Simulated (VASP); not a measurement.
Wanted: the native input for a VASP 6.6.1 run.

```yaml
Task: single point
Functional: PBE
Potentials_or_basis: VASP PAW PBE potentials, release 64 (Zn, Cd, S)
Cutoff: 550 eV
k_mesh: 1 × 1 × 1
Occupations: fermi-dirac, width 0.05 eV
Spin: no spin polarisation
Dipole_correction: no
Second_try: timeout
Further_INCAR_settings: LREAL = Auto; ALGO = Normal; EDIFF = 1e-06; NBANDS = 326
```

The structure of Zn7Cd9S16 lies in POSCAR:

```
Zn7Cd9S16
1.0
   11.2319450000      0.0000000000      0.0000000000
    0.0000000000     11.2319450000      0.0000000000
    0.0000000000      0.0000000000     11.2319450000
Zn Cd S
14 18 32
Direct
    0.9952860000      0.9991730000      0.0032300000
    0.9954150000      0.9949970000      0.4964990000
    0.2437800000      0.7564450000      0.4990850000
    0.7528890000      0.2472780000      0.0061450000
    0.7525380000      0.2457300000      0.4948820000
    0.7544220000      0.7530380000      0.4959220000
    0.2384230000      0.9946480000      0.7467720000
    0.7545990000      0.0016810000      0.2537660000
    0.7542310000      0.4997400000      0.7456630000
    0.9912830000      0.2405160000      0.2502900000
    0.9960520000      0.7586830000      0.2545090000
    0.9974340000      0.7554540000      0.7438330000
    0.5087580000      0.2462120000      0.2502740000
    0.5029670000      0.7542590000      0.2568720000
    0.9939320000      0.5021290000      0.0014190000
    0.9959500000      0.5034800000      0.4988650000
    0.5023980000      0.0043200000      0.0050300000
    0.5018650000      0.9961050000      0.4970980000
    0.5069960000      0.4971480000      0.0026560000
    0.5056820000      0.5035530000      0.4963950000
    0.2485150000      0.2440870000      0.0040850000
    0.2450320000      0.2441970000      0.4970110000
    0.2425290000      0.7576950000      0.0003330000
    0.7563980000      0.7519480000      0.0032430000
    0.2447230000      0.9978930000      0.2526240000
    0.2506590000      0.5030350000      0.2536440000
    0.2459540000      0.5058870000      0.7465050000
    0.7583080000      0.9997210000      0.7469650000
    0.7515310000      0.4973690000      0.2534170000
    0.9931320000      0.2447190000      0.7487400000
    0.5046220000      0.2495950000      0.7526360000
    0.4994870000      0.7501590000      0.7421180000
    0.1079640000      0.1207010000      0.1265910000
    0.1173440000      0.1079070000      0.6210020000
    0.1123910000      0.6354900000      0.1351510000
    0.1221060000      0.6414670000      0.6220000000
    0.6359780000      0.1295580000      0.1339260000
    0.6343080000      0.1291270000      0.6163480000
    0.6203350000      0.6335930000      0.1359430000
    0.6432460000      0.6273400000      0.6213220000
    0.3839270000      0.3652130000      0.1344960000
    0.3739840000      0.3751980000      0.6220450000
    0.3819210000      0.8690220000      0.1344610000
    0.3579700000      0.8767720000      0.6223340000
    0.8744040000      0.3607120000      0.1272780000
    0.8608060000      0.3721470000      0.6201600000
    0.8815220000      0.8841690000      0.1343720000
    0.8800250000      0.8689980000      0.6143020000
    0.3829910000      0.1297670000      0.3648650000
    0.3644060000      0.1126420000      0.8643650000
    0.3740040000      0.6436460000      0.3793980000
    0.3749920000      0.6260260000      0.8783990000
    0.8751280000      0.1209550000      0.3779910000
    0.8727880000      0.1227060000      0.8922490000
    0.8740780000      0.6402560000      0.3717830000
    0.8757980000      0.6274040000      0.8572580000
    0.1112930000      0.3654490000      0.3651200000
    0.1228900000      0.3738860000      0.8741990000
    0.1154980000      0.8704340000      0.3815750000
    0.1090660000      0.8828370000      0.8688510000
    0.6268420000      0.3593560000      0.3755220000
    0.6456210000      0.3742620000      0.8766370000
    0.6358260000      0.8699430000      0.3687610000
    0.6258880000      0.8758730000      0.8732630000
```

One way to write it, as run:

INCAR

```
PREC = Accurate ; ENCUT = 550
EDIFF = 1E-6 ; ISMEAR = -1
SIGMA = 0.05 ; LREAL = Auto
LASPH = True ; NELM = 120
ALGO = Normal ; ISIF = 2
LWAVE = False ; LCHARG = False
GGA = PE ; NBANDS = 326
GGA_COMPAT = False
```

KPOINTS

```
Automatic mesh
0
Gamma
  1 1 1
```

Potentials or basis: VASP PAW PBE potentials, release 64 (Zn, Cd, S).

Run with:

```console
$ cat potpaw_PBE.64/Zn/POTCAR potpaw_PBE.64/Cd/POTCAR potpaw_PBE.64/S/POTCAR > POTCAR
$ mpirun -np 8 vasp_gam > vasp.out
```

Results of the run:

```yaml
Pressure: 3.9 GPa
Largest_force: 0.094 eV/Å
Band_gap_on_the_k_mesh: 1.48 eV
```

Caveat: the k points lie up to 0.56 Å⁻¹ apart.

Run time: 2.6 min on 8 MPI ranks on Intel(R) Xeon(R) Platinum 8375C CPU @ 2.90GHz (Ice Lake), with other jobs on the host, peak memory 0.45 GiB a rank.
